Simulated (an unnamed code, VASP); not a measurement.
SbAs in VASP and in the unnamed code

```
Sb As
1.0
     2.00602    1.15817    3.60025
    -2.00602    1.15817    3.60025
     0.00000   -2.31635    3.60025
Sb As
1 1
Direct
  0.50000 0.50000 0.50000
  0.00000 0.00000 0.00000
```

Change from the starting cell: volume scaled by 0.99.

Alike in both runs: task single point; functional PBEsol; k mesh 11 × 11 × 11; occupations fermi-dirac, width 0.05 eV; no spin polarisation.

|  | VASP | unnamed code |
| --- | --- | --- |
| version | VASP 6.6.1 | unnamed code |
| potentials or method | VASP PAW PBE potentials, release 64 (Sb, As), cutoff 520 eV | all-electron LAPW, scalar-relativistic |

VASP gave:

* pressure (GPa): -3.4
* traceless stress, the component that is largest in VASP (GPa): -2.60

**Question.** Which values does the unnamed code return?

**Answer.** Pressure (GPa): -3.5; traceless stress, the component that is largest in VASP (GPa): -2.62.

VASP's potentials were made for PBE, not for PBEsol. The unnamed code ran all-electron here, and VASP with PAW potentials.

Spin-orbit coupling is off throughout.

Run times:

- unnamed code: 33 s of wall time on 1 thread of an Arm Neoverse V2, started by `dft run input.yaml --threads 1 --pin off --max-ram 3072MiB --backend cpu --events-out ev --progress --plain --runs-dir out`.

Each time is that of a single run on a host shared with other jobs, which can slow it. A run may also have computed things that aren't shown. The unnamed code was a development build. These times show the scale of the cost.
